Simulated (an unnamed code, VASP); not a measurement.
**YAgC4N4: VASP beside the unnamed code**

Contents of INCAR:

```
SYSTEM = YAgC4N4
ALGO     = Normal         ! electronic algorithm
EDIFF    = 1E-6           ! SCF threshold, eV
EDIFFG   = -0.04          ! ionic threshold
ENCUT    = 600            ! plane-wave cutoff, eV
GGA      = PE             ! functional
IBRION   = 2              ! ionic algorithm
ISIF     = 3              ! what is computed and relaxed
ISMEAR   = 0              ! smearing method
LASPH    = .TRUE.         ! aspherical terms in the spheres
LCHARG   = .FALSE.        ! write CHGCAR
LREAL    = .FALSE.        ! projectors in reciprocal space
LWAVE    = .FALSE.        ! write WAVECAR
NELM     = 60             ! most SCF steps
NSW      = 90             ! ionic steps
PREC     = Accurate       ! precision mode
SIGMA    = 0.1            ! smearing width, eV
```

Contents of KPOINTS:

```
k-points
0
G
  4 4 4
  0 0 0
```

POSCAR

```
YAgC4N4
1.0
    6.2307641100      0.0000000000      0.0000000000
    0.0000000000      6.2307641100      0.0000000000
    0.0000000000      0.0000000000      6.2307641100
Y Ag C N
1 1 4 4
Direct
    0.0000000000      0.0000000000      0.0000000000
    0.5000000000      0.5000000000      0.5000000000
    0.1951445500      0.1951445500      0.1951445500
    0.1951445500      0.8048554500      0.8048554500
    0.8048554500      0.1951445500      0.8048554500
    0.8048554500      0.8048554500      0.1951445500
    0.3035581900      0.3035581900      0.3035581900
    0.3035581900      0.6964418100      0.6964418100
    0.6964418100      0.3035581900      0.6964418100
    0.6964418100      0.6964418100      0.3035581900
```

Input for the unnamed code:

```yaml
crystal:
  lattice:
    - [6.23076411, 0.0, 0.0]
    - [0.0, 6.23076411, 0.0]
    - [0.0, 0.0, 6.23076411]
  atoms:
    - { symbol: "Y", position: [0.0, 0.0, 0.0] }
    - { symbol: Ag, position: [0.5, 0.5, 0.5] }
    - { symbol: C, position: [0.19514455, 0.19514455, 0.19514455] }
    - { symbol: C, position: [0.19514455, 0.80485545, 0.80485545] }
    - { symbol: C, position: [0.80485545, 0.19514455, 0.80485545] }
    - { symbol: C, position: [0.80485545, 0.80485545, 0.19514455] }
    - { symbol: "N", position: [0.30355819, 0.30355819, 0.30355819] }
    - { symbol: "N", position: [0.30355819, 0.69644181, 0.69644181] }
    - { symbol: "N", position: [0.69644181, 0.30355819, 0.69644181] }
    - { symbol: "N", position: [0.69644181, 0.69644181, 0.30355819] }
basis:
  ecutwfc: 420
kpoints:
  mp_grid: { grid: [4, 4, 4] }
hamiltonian:
  xc: pbe
scf:
  occupations: { method: gaussian, width: 0.1 }
  lower_state_search: "off"
output:
  forces: true
  stress: true
  eigenvalues: true
relax:
  adjacent_minimum: "off"
  f_tol: 0.04
  max_steps: 70
  cell: { stress_tol: 0.4 }
```

Alike in both runs: task relaxation of cell and atoms; functional PBE; k mesh 4 × 4 × 4; occupations gaussian, width 0.1 eV; no spin polarisation.

```csv
,VASP,unnamed code
version,VASP 6.6.1,unnamed code
potentials or method,"VASP PAW PBE potentials, release 64 (Y_sv, Ag, C, N), cutoff 600 eV","scalar-relativistic, plane waves, PAW"
valence electrons in the cell,58,66
```

VASP gave:

```
gap on the k mesh at the Fermi level, each at its own relaxed structure (eV) : 2.71
relaxed volume (Å³/atom)                                                     : 29.85
relaxed length of the cell vector where the two differ most in proportion (Å)              : 6.683
```

Task: Which values does the unnamed code return?

Result: gap on the k mesh at the Fermi level, each at its own relaxed structure (eV): 2.73; relaxed volume (Å³/atom): 29.69; relaxed length of the cell vector where the two differ most in proportion (Å): 6.672.

VASP's potentials hold 58 valence electrons a cell and the unnamed code's 66, so a difference there can come from the potentials and not from the codes.

Noted on VASP's run: the standard files for N, O and F lose accuracy on very short bonds; the volume moved by over 15 %.

Time and hardware:

|  | VASP | unnamed code |
| --- | --- | --- |
| wall time | not given | 66 s |
| run on | 1 core | 1 thread |
| processor | Intel Xeon Platinum 8488C (Sapphire Rapids) | Arm Neoverse V2 |
| launch command | `mpirun -np 1 vasp_std > vasp.out` | `dft run input.yaml --threads 1 --pin off --max-ram 2560MiB --backend cpu --events-out ev --progress --plain --runs-dir out` |

Each time is that of a single run on a shared host, so it is rough. The unnamed code's time covers its whole relaxation, of 7 steps. The unnamed code was a development build. These times show the scale of the cost.
